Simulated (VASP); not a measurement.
Nd4O:

```
Nd O
1.0
     3.89197   -4.08684    0.00000
     3.89197    4.08684    0.00000
     0.00000    0.00000    3.49487
Nd O
4 1
Direct
  0.81060 0.18940 0.50000
  0.18940 0.81060 0.50000
  0.28520 0.28520 0.00000
  0.71480 0.71480 0.00000
  0.00000 0.00000 0.00000
```

The cell was generated, and may not be a known phase.

* Program: VASP 6.6.1
* Task: relaxation of cell and atoms
* Functional: PBE
* Potentials or basis: VASP PAW PBE potentials, release 64 (Nd_3, O), 4f in core
* Cutoff: 600 eV
* k mesh: 4 × 4 × 6
* Occupations: gaussian, width 0.1 eV
* Spin: no spin polarisation

At the start: pressure 22.5 GPa; volume 22.24 Å³/atom.

Question: Where does the relaxation end?

Answer: Over 37 steps the energy falls by 435.3 meV/atom and the volume is 28.70 Å³/atom (+29.1 %); space group Cmmm (No. 65, to 0.1 Å) before and after.

The path:
```csv
step,energy change (eV),largest force (eV/Å),pressure (GPa),volume (Å³)
1,0.0000,2.6328,22.52,111.18
2,-1.1134,0.9116,-6.83,169.43
3,-1.9472,0.3506,0.30,140.85
4,-1.9473,0.3254,0.56,140.21
5,-1.9703,0.2487,0.19,141.80
6,-1.9863,0.1335,-0.39,144.68
7,-1.9896,0.0249,0.28,143.36
8,-1.9897,0.0340,0.16,143.58
9,-1.9914,0.0158,0.11,143.93
10,-1.9925,0.0520,0.05,144.46
11,-1.9934,0.0631,-0.06,144.83
12,-1.9950,0.0962,-0.38,145.94
13,-1.9951,0.1108,-0.52,146.45
14,-1.9953,0.1111,-0.53,146.47
15,-1.9956,0.1122,-0.54,146.52
16,-1.9964,0.1142,-0.55,146.63
17,-1.9979,0.1182,-0.59,146.85
18,-2.0012,0.1248,-0.68,147.29
19,-2.0089,0.1288,-0.88,148.13
20,-2.0240,0.0808,-1.27,149.71
21,-2.0262,0.2595,-1.82,152.42
22,-2.0295,0.1460,-1.51,150.94
23,-2.0310,0.1568,-1.51,150.97
24,-2.0349,0.1914,-1.50,151.04
25,-2.0416,0.2695,-1.46,151.15
26,-2.0504,0.4666,-1.31,151.19
27,-2.0603,0.4787,-1.13,150.53
28,-2.0853,0.5164,-0.55,148.57
29,-2.1119,0.5963,0.74,144.65
30,-2.1132,0.6235,1.20,143.35
31,-2.1332,0.5113,1.05,143.09
32,-2.1660,0.1874,0.71,142.22
33,-2.1677,0.0857,0.63,141.93
34,-2.1732,0.0499,0.16,143.06
35,-2.1746,0.0205,-0.24,144.05
36,-2.1758,0.0284,-0.16,143.83
37,-2.1766,0.0395,-0.04,143.52
```

Final structure:
```
CELL_PARAMETERS angstrom
5.14454 -3.75470 0.00000
5.14454 3.75470 0.00000
0.00000 0.00000 3.71510
ATOMIC_POSITIONS crystal
Nd 0.77245 0.22755 0.50000
Nd 0.22755 0.77245 0.50000
Nd 0.24139 0.24139 0.00000
Nd 0.75861 0.75861 0.00000
O 0.00000 0.00000 0.00000
```

Caveat: the volume moved by over 15 % at a fixed basis, so the end points are rough; the run has no spin polarisation.

Cost: the PBE cell relaxation behind this (5 atoms in its input) needed 44 min (wall time) on one MPI rank of Intel Xeon Platinum 8375C (Ice Lake). The command was `mpirun -np 1 vasp_std > vasp.out`. The host was shared with other jobs.
